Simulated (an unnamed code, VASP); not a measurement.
# One calculation of Cu, two programs

```xyz
1
Lattice="-0.0044 1.7884 1.8385 1.8229 -0.0175 1.8516 1.7828 1.7614 0.0226" Properties=species:S:1:pos:R:3 pbc="T T T"
Cu    0.0000    0.0000    0.0000
```

Change from the starting cell: cell sheared at random, sigma 0.01, atoms nudged by 0.01 Å.

Alike in both runs: task single point; functional HF; k mesh 7 × 6 × 7; occupations fermi-dirac, width 0.05 eV; no spin polarisation.

```csv
,VASP,unnamed code
version,VASP 6.6.1,unnamed code
potentials or method,"VASP PAW PBE potentials, release 64 (Cu)",unnamed-code PAW
plane-wave cutoff (eV),520,420
valence electrons in the cell,11,19
```

|  | VASP | unnamed code | unnamed code less VASP |
| --- | --- | --- | --- |
| gap on the k mesh at the Fermi level (eV) | none | none | - |
| pressure (GPa) | 23.6 | 24.6 | +0.97 |
| traceless stress, the component that is largest in VASP (GPa) | 2.31 | 2.32 | +0.011 |

VASP's potentials were made for PBE, not for HF. A gap of «none» marks a metal or a gap that the smearing closes. With one functional, cell and mesh, what is left measures potentials, basis and numerics. VASP's potentials hold 11 valence electrons a cell and the unnamed code's 19, so a difference there can come from the potentials and not from the codes.

The k mesh is coarse, so the values compare programs but aren't converged. Noted on the unnamed code's run: Pulay correction over one GPa.

Run times:

|  | VASP | unnamed code |
| --- | --- | --- |
| wall time | not given | 125 s |
| run on | 1 core | 2 threads |
| processor | Intel Xeon Platinum 8259CL (Skylake/Cascade Lake) | AMD EPYC 7R13 (Zen 3) |
| GPUs | none | 1 NVIDIA H100 GPU |
| launch command | `mpirun -np 1 vasp_std > vasp.out` | not recorded |

Each time is that of a single run on a shared host, so it is rough. A time includes anything else that the run computed. The unnamed code was a development build. These times show the scale of the cost.
